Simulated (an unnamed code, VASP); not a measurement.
I in VASP and in the unnamed code

```
I
1.0
    -3.10005    3.10005    1.92687
     3.10005   -3.10005    1.92687
     3.10005    3.10005   -1.92687
I
2
Direct
  0.62500 0.87500 0.75000
  0.37500 0.12500 0.25000
```

Change from the starting cell: volume scaled by 0.85, LAPW.

Alike in both runs: task single point; functional PBE; k mesh 12 × 12 × 12; occupations fermi-dirac, width 0.1 eV; no spin polarisation.

```csv
,VASP,unnamed code
version,VASP 6.6.1,unnamed code
potentials or method,"VASP PAW PBE potentials, release 64 (I), cutoff 520 eV","all-electron LAPW, scalar-relativistic"
```

```tsv
	VASP	unnamed code	unnamed code less VASP
pressure (GPa)	3.5	3.5	+0.04
```

The unnamed code ran all-electron here, and VASP with PAW potentials.

Spin-orbit coupling is off throughout.

Cost of the runs:

- unnamed code: 40 s of wall time on 1 thread of an Arm Neoverse V1, started by `dft run input.yaml --threads 1 --pin off --max-ram 2048MiB --backend cpu --events-out ev --progress --plain --runs-dir out`.

Each run was timed once on a host shared with other jobs, which can slow it. A time includes anything else that the run computed. The unnamed code was a development build.
